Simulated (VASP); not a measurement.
Runs of VASP 6.6.1 on CoSi (zincblende type). The structure is that of space group F-43m (No. 216), or close to it. The cells are those of the table. 

```csv
task,cell,cutoff (eV),gap on the mesh (eV),pressure (GPa)
relaxation of cell and atoms,"relaxed to 210 GPa from a = 2.878 Å, angles 60.0°, 2 atoms",600,none,210.1
single point,"a = 2.954 Å, angles 60.0°, 2 atoms",520,none,(a)
relaxation of cell and atoms,"relaxed to 210 GPa from a = 2.954 Å, angles 60.0°, 2 atoms",600,none,210.0
single point,"a = 2.955 Å, angles 60.0°, 2 atoms",520,none,213.5
```

Alike in all rows: level PBE; potentials or basis VASP PAW PBE potentials, release 64 (Co, Si); no spin polarisation; k mesh 15 × 15 × 15; smearing fermi-dirac 0.05 eV.

Question: Estimate the missing entries.

Answer: (a) 214.2.

Caveats: the run has no spin polarisation; the cell is relaxed towards a set pressure, so the run minimises the enthalpy, not the energy (at least some runs); the cell stands under pressure (at least some runs).

A gap of «none» marks levels without a gap at the run's occupations.

Wall times with 2 atoms in the input: PBE single point (2 runs), 18 to 19 s each; PBE cell relaxation (2 runs), 48 s to 2.5 min each. They ran on one MPI rank of Intel Xeon 8259CL. Launch command: `mpirun -np 1 vasp_std > vasp.out`. Each time covers all that its run computed. The hosts were shared with other jobs.
